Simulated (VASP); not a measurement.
A run of VASP 6.6.1 is set up as follows.

File INCAR:

```
SYSTEM = CaSe
ALGO     = Normal         ! electronic algorithm
EDIFF    = 1E-7           ! SCF threshold, eV
ENCUT    = 520            ! plane-wave cutoff, eV
ISIF     = 2              ! what is computed and relaxed
ISMEAR   = 0              ! smearing method
LASPH    = .TRUE.         ! aspherical terms in the spheres
LCHARG   = .TRUE.         ! write CHGCAR
LELF     = .TRUE.         ! ELF
LREAL    = .FALSE.        ! projectors in reciprocal space
LVHAR    = .TRUE.       
LWAVE    = .FALSE.        ! write WAVECAR
NBANDS   = 15             ! bands
NELM     = 80             ! most SCF steps
PREC     = Accurate       ! precision mode
SIGMA    = 0.05           ! smearing width, eV
```

The input KPOINTS:

```
k-points
0
G
  6 6 6
  0 0 0
```

The input POSCAR:

```
CaSe
1.0
    0.0000000000      3.3000000000      3.3000000000
    3.3000000000      0.0000000000      3.3000000000
    3.3000000000      3.3000000000      0.0000000000
Ca Se
1 1
Direct
    0.0000000000      0.0000000000      0.0000000000
    0.7171960074      0.7609346642      0.7609346642
```

Potentials or basis: VASP PAW LDA potentials, release 64 (Ca_sv, Se).

Launch:

```sh
$ cat potpaw_LDA.64/Ca_sv/POTCAR potpaw_LDA.64/Se/POTCAR > POTCAR
$ mpirun -np 1 vasp_std > vasp.out
```

Problem. What does it give for the largest force?

Solution. 0.540 eV/Å.

Problem. What does it give for the band gap on the k mesh?

Solution. 2.80 eV, indirect (least direct gap 2.93 eV).

Problem. Estimate the pressure.

Solution. -2.4 GPa.

Stress tensor (GPa, compression positive):
```
-2.36 -0.83 -0.83
-0.83 -2.36  0.83
-0.83  0.83 -2.36
```

Caveat: the cell differs from its parent crystal (all Se atoms moved +0.125 Å, as atom 2 towards its neighbour atom 1 (Ca) at 2.858 Å). A k mesh can miss the band edges.

The LDA single point behind this (2 atoms in its input) took 30 s of wall time on one MPI rank of Intel Xeon 6975P-C. The host was shared with other jobs, which can slow a run.
